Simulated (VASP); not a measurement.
# Zn (P2_1/m) in VASP: single point with PBE

Aim: the single point of Zn with PBE.

All numbers are computed with VASP 6.6.1; they aren't measurements. Logs are shortened: lines on timing, memory, paths and dates and some standing lists are left out, and cuts for length are marked.

## Step 1: The cell of the first run

It takes space group P2_1/m (No. 11, monoclinic). The conventional cell has a = 3.321 Å, b = 5.260 Å, c = 3.363 Å, α = 90.00°, β = 119.43°, γ = 90.00°. Within 4.1 Å of Zn (site symmetry m) lie 12 Zn at 3.10 to 3.44 Å.

## Step 2: Single point, PBE (Hg replaced by Zn, lengths x 0.955, strained)

The input, INCAR:

```
SYSTEM = Zn
PREC = Accurate
ENCUT = 520
EDIFF = 1E-7
ISMEAR = 0
SIGMA = 0.1
LREAL = .FALSE.
LASPH = .TRUE.
NELM = 100
ALGO = Fast
ISIF = 2
LWAVE = .FALSE.
LCHARG = .FALSE.
GGA = PE
NBANDS = 19
```

The input, KPOINTS:

```
Automatic mesh
0
G
  6 4 6
  0 0 0
```

The input, POSCAR:

```
Zn
1.0
    3.3212958923      0.0000000000      0.0008471198
    0.0000000000      5.2596651491      0.0000000000
   -1.6532839040      0.0000000000      2.9284177126
Zn
2
Direct
    0.6200399462      0.2500000000      0.7790291115
    0.3799600538      0.7500000000      0.2209708885
```

Potentials or basis: VASP PAW PBE potentials, release 64 (Zn).

Run with:

```
$ cat potpaw_PBE.64/Zn/POTCAR > POTCAR
$ mpirun -np 1 vasp_std > vasp.out
```

OUTCAR:

```text
SYSTEM = Zn
   PREC = Accurate
   ENCUT = 520
   EDIFF = 1E-7
   ISMEAR = 0
   LREAL = .FALSE.
   LASPH = .TRUE.
   NELM = 100
   ISIF = 2
   GGA = PE

 ion  position               nearest neighbor table
   1  0.620  0.250  0.779-
   2  0.380  0.750  0.221-

  LATTYP: Found a simple monoclinic cell.
 ALAT       =     3.3212960003
 B/A-ratio  =     1.5836183070
 C/A-ratio  =     1.0125211331
 COS(beta)  =    -0.4914049156

  Lattice vectors:

 A1 = (   3.3212958923,   0.0000000000,   0.0008471198)
 A2 = (   0.0000000000,   5.2596651491,   0.0000000000)
 A3 = (  -1.6532839040,   0.0000000000,   2.9284177126)

Analysis of symmetry for initial positions (statically):
=====================================================================
 Subroutine PRICEL returns:
 Original cell was already a primitive cell.

 Routine SETGRP: Setting up the symmetry group for a
 simple monoclinic supercell.

 Subroutine GETGRP returns: Found  4 space group operations
 (whereof  2 operations were pure point group operations)
 out of a pool of  4 trial point group operations.

The static configuration has the point symmetry S_2 .
 The point group associated with its full space group is C_2h.

Analysis of symmetry for dynamics (positions and initial velocities):
=====================================================================
 Subroutine PRICEL returns:
 Original cell was already a primitive cell.

 Routine SETGRP: Setting up the symmetry group for a
 simple monoclinic supercell.

 Subroutine GETGRP returns: Found  4 space group operations
 (whereof  2 operations were pure point group operations)
 out of a pool of  4 trial point group operations.

The dynamic configuration has the point symmetry S_2 .
 The point group associated with its full space group is C_2h.

 Subroutine INISYM returns: Found  4 space group operations
 (whereof  2 operations are pure point group operations),
 and found     1 'primitive' translations

----------------------------------------------------------------------------------------

                                     Primitive cell

  volume of cell :      51.1636

  direct lattice vectors                    reciprocal lattice vectors
     3.321295892  0.000000000  0.000847120     0.301043947  0.000000000  0.169959057
     0.000000000  5.259665149  0.000000000     0.000000000  0.190126172  0.000000000
    -1.653283904  0.000000000  2.928417713    -0.000087085  0.000000000  0.341432173

  length of vectors
     3.321296000  5.259665149  3.362882390     0.345707302  0.190126172  0.341432185

  position of ions in fractional coordinates (direct lattice)
     0.620039946  0.250000000  0.779029112
     0.379960054  0.750000000  0.220970888

  ion indices of the primitive-cell ions
   primitive index   ion index
                 1           1
                 2           2

----------------------------------------------------------------------------------------

 KPOINTS: Automatic mesh

Automatic generation of k-mesh.
 Grid dimensions read from file:
 generate k-points for:    6    4    6

 Generating k-lattice:

  Cartesian coordinates                     Fractional coordinates (reciprocal lattice)
     0.050173991  0.000000000  0.028326509     0.166666667  0.000000000  0.000000000
     0.000000000  0.047531543  0.000000000     0.000000000  0.250000000  0.000000000
    -0.000014514  0.000000000  0.056905362     0.000000000  0.000000000  0.166666667

  Length of vectors
     0.057617884  0.047531543  0.056905364

  Shift w.r.t. Gamma in fractional coordinates (k-lattice)
     0.000000000  0.000000000  0.000000000

 Subroutine IBZKPT returns following result:
 ===========================================

 Found     60 irreducible k-points:

 Following reciprocal coordinates:
            Coordinates               Weight
  0.000000  0.000000  0.000000      1.000000
  0.166667  0.000000 -0.000000      2.000000
  0.333333  0.000000 -0.000000      2.000000
  0.500000  0.000000 -0.000000      1.000000
  0.000000  0.250000  0.000000      2.000000
  0.166667  0.250000 -0.000000      4.000000
[... 16 lines left out ...]
 -0.333333  0.250000  0.166667      4.000000
 -0.166667  0.250000  0.166667      4.000000
 [... further k-points ...]
   k-points           NKPTS =     60   k-points in BZ     NKDIM =     60   number of bands    NBANDS=     19
   number of dos      NEDOS =    301   number of ions     NIONS =      2
   total plane-waves  NPLWV =  31360
   dimension x,y,z NGX =    28 NGY =   40 NGZ =   28
   dimension x,y,z NGXF=    56 NGYF=   80 NGZF=   56
   ions per type =               2
   NGX,Y,Z   is equivalent  to a cutoff of  14.02, 12.64, 13.84 a.u.
   NGXF,Y,Z  is equivalent  to a cutoff of  28.03, 25.29, 27.68 a.u.
 SYSTEM =  Zn
   PREC   = accura    normal or accurate (medium, high low for compatibility)
   ISTART =      0    job   : 0-new  1-cont  2-samecut
   ICHARG =      2    charge: 1-file 2-atom 10-const
   ISPIN  =      1    spin polarized calculation?
   LNONCOLLINEAR =      F non collinear calculations
   LSORBIT =      F    spin-orbit coupling
   LASPH  =      T    aspherical Exc in radial PAW
   ENCUT  =  520.0 eV  38.22 Ry    6.18 a.u.   6.18  9.78  6.25*2*pi/ulx,y,z
   NELM   =    100;   NELMIN=  2; NELMDL= -5     # of ELM steps
   EDIFF  = 0.1E-06   stopping-criterion for ELM
   LREAL  =      F    real-space projection
   EDIFFG = 0.1E-05   stopping-criterion for IOM
   NSW    =      0    number of steps for IOM
   IBRION =     -1    ionic relax: 0-MD 1-quasi-New 2-CG
   NFREE  =      0    steps in history (QN), initial steepest desc. (CG)
   ISIF   =      2    stress and relaxation
   ISYM   =      2    0-nonsym 1-usesym 2-fastsym
   POTIM  = 0.5000    time-step for ionic-motion
   TEBEG  =    0.0;   TEEND  =   0.0 temperature during run
   PSTRESS=    0.0 pullay stress
   NELECT =      24.0000    total number of electrons
   NUPDOWN=      -1.0000    fix difference up-down
   EMIN   =  10.00;   EMAX   =-10.00  energy-range for DOS
   EFERMI =   0.00;   METHOD = LEGACY
   ISMEAR =     0;   SIGMA  =   0.10  broadening in eV -4-tet -1-fermi 0-gaus
   EFERMI_NEDOS =   21; number of points for ismear=-14 and -15
   IALGO  =     68    algorithm
   IMIX   =      4    mixing-type and parameters
     AMIX     =   0.40;   BMIX     =  1.00
     AMIX_MAG =   1.60;   BMIX_MAG =  1.00
  volume/ion in A,a.u.               =      25.58       172.63
  Fermi-wavevector in a.u.,A,eV,Ry     =   1.272013  2.403756 22.014454  1.618017
  Thomas-Fermi vector in A             =   2.404915
   LORBIT       =      0    0 simple, 1 ext, 2 COOP (PROOUT), +10 PAW based schemes
   GGA     = PE    functional components
   LHFCALC =     F    Hartree Fock is set to
   AEXX    =    0.0000 exact exchange contribution
   IVDW    =     0    specifies the selected vdW correction
   LEPSILON=     F    determine dielectric tensor
   LRPA    =     F    only Hartree local field effects (RPA)
 non-spin polarized calculation
 RMM-DIIS sequential band-by-band and
 Gauss-broadening in eV      SIGMA  =   0.10
  energy-cutoff  :      520.00
  volume of cell :       51.16
 maximum number of plane-waves:      1399
 NGX is ok and might be reduce to    28

 number of electron      23.9999999 magnetization

 Free energy of the ion-electron system (eV)
  ---------------------------------------------------
  ext. energy  EPLUGINS =         0.00000000
  ---------------------------------------------------
  free energy    TOTEN  =        -1.17368236 eV

  energy without entropy =       -1.16788898  energy(sigma->0) =       -1.17078567

 E-fermi :   0.0153     XC(G=0):  -9.0579

 val. band max:        0.0004332360   @ k =  -0.3333   0.0000   0.1667
 cond. band min:       0.0440520489   @ k =   0.5000   0.0000   0.1667
 fundamental gap:      0.0436188129
 Fermi energy:         0.0153404337

 k-point     1 :       0.0000    0.0000    0.0000
  band No.  band energies     occupation
      1      -6.7384      2.00000
      2      -6.6589      2.00000
      3      -6.5102      2.00000
      4      -6.4958      2.00000
      5      -6.4696      2.00000
      6      -6.4609      2.00000
[... 11 lines left out ...]
     18      13.0262      0.00000
     19      13.1744      0.00000

 k-point     2 :       0.1667    0.0000   -0.0000
  band No.  band energies     occupation
      1      -6.6257      2.00000
      2      -6.5792      2.00000
      3      -6.4867      2.00000
      4      -6.4572      2.00000
      5      -6.4378      2.00000
      6      -6.4294      2.00000
[... 11 lines left out ...]
     18      11.9020      0.00000
     19      12.5164      0.00000

 k-point     3 :       0.3333    0.0000   -0.0000
  band No.  band energies     occupation
      1      -6.6516      2.00000
      2      -6.6143      2.00000
      3      -6.5757      2.00000
      4      -6.5082      2.00000
      5      -6.4228      2.00000
      6      -6.3591      2.00000
[... 11 lines left out ...]
     18       9.2673      0.00000
     19      11.2065      0.00000

 k-point     4 :       0.5000    0.0000   -0.0000
  band No.  band energies     occupation
      1      -6.6825      2.00000
      2      -6.6400      2.00000
      3      -6.6362      2.00000
      4      -6.5241      2.00000
      5      -6.4055      2.00000
      6      -6.3691      2.00000
[... 407 lines left out ...]
     18       8.9899      0.00000
     19      11.5525      0.00000

 k-point    23 :      -0.3333    0.2500    0.1667
  band No.  band energies     occupation
      1      -6.5732      2.00000
      2      -6.5407      2.00000
      3      -6.5370      2.00000
      4      -6.5263      2.00000
      5      -6.4534      2.00000
      6      -6.4182      2.00000
[... 11 lines left out ...]
     18      10.8537      0.00000
     19      12.9391      0.00000

 k-point    24 :      -0.1667    0.2500    0.1667
  band No.  band energies     occupation
      1      -6.5910      2.00000
      2      -6.5308      2.00000
      3      -6.5120      2.00000
      4      -6.4985      2.00000
      5      -6.4596      2.00000
      6      -6.4195      2.00000
[... 11 lines left out ...]
     18      10.7941      0.00000
     19      11.9284      0.00000

 [... further k-points ...]

------------------------ aborting loop because EDIFF is reached ----------------------------------------

  FORCE on cell =-STRESS in cart. coord.  units (eV):
  Direction    XX          YY          ZZ          XY          YZ          ZX
  --------------------------------------------------------------------------------------
  -------------------------------------------------------------------------------------
  Total       -2.1599751     -1.8959142     -1.9543895      0.0000000      0.0000000     -0.0971395
  in kB      -67.6391456    -59.3701349    -61.2012781      0.0000000      0.0000000     -3.0419021
  external PRESSURE =     -62.7368529 kB  Pullay stress =       0.0000000 kB

 VOLUME and BASIS-vectors are now :
 -----------------------------------------------------------------------------
  energy-cutoff  :      520.00
  volume of cell :       51.16
      direct lattice vectors                 reciprocal lattice vectors
     3.321295892  0.000000000  0.000847120     0.301043947  0.000000000  0.169959057
     0.000000000  5.259665149  0.000000000     0.000000000  0.190126172  0.000000000
    -1.653283904  0.000000000  2.928417713    -0.000087085  0.000000000  0.341432173

 POSITION                                       TOTAL-FORCE (eV/Angst)
 -----------------------------------------------------------------------------------
      0.77138      1.31492      2.28185        -0.033587      0.000000     -0.036881
      0.89663      3.94475      0.64742         0.033587      0.000000      0.036881
 -----------------------------------------------------------------------------------
    total drift:                               -0.000000     -0.000000      0.000000

  FREE ENERGIE OF THE ION-ELECTRON SYSTEM (eV)
  ---------------------------------------------------
  free  energy   TOTEN  =        -1.1736823594 eV

  energy  without entropy=       -1.1678889766  energy(sigma->0) =       -1.17078567
```

It took 32 s on 1 thread of AMD EPYC 9R45 (Zen 5), shared host; peak memory 0.16 GiB.

What came out:

| Item | Value |
| --- | --- |
| Free energy | -1.1737 eV |
| Pressure | -6.3 GPa |
| Largest force | 0.050 eV/Å |
| Band gap on the k mesh | zero (bands 12 and 13 overlap by 1.07 eV) |

Forces on the atoms (eV/Å):
```
Zn  -0.034  0.000 -0.037
Zn   0.034  0.000  0.037
```

Stress tensor (GPa, compression positive):
```
-6.76  0.00 -0.30
 0.00 -5.94  0.00
-0.30  0.00 -6.12
```

Caveat: the k points lie up to 0.36 Å⁻¹ apart, too coarse for converged energies and pressures of a metal; the cell differs from its parent crystal (Hg replaced by Zn, lengths x 0.955, strained).

The gap in the log of VASP goes by the Fermi energy; the results here count the filled bands.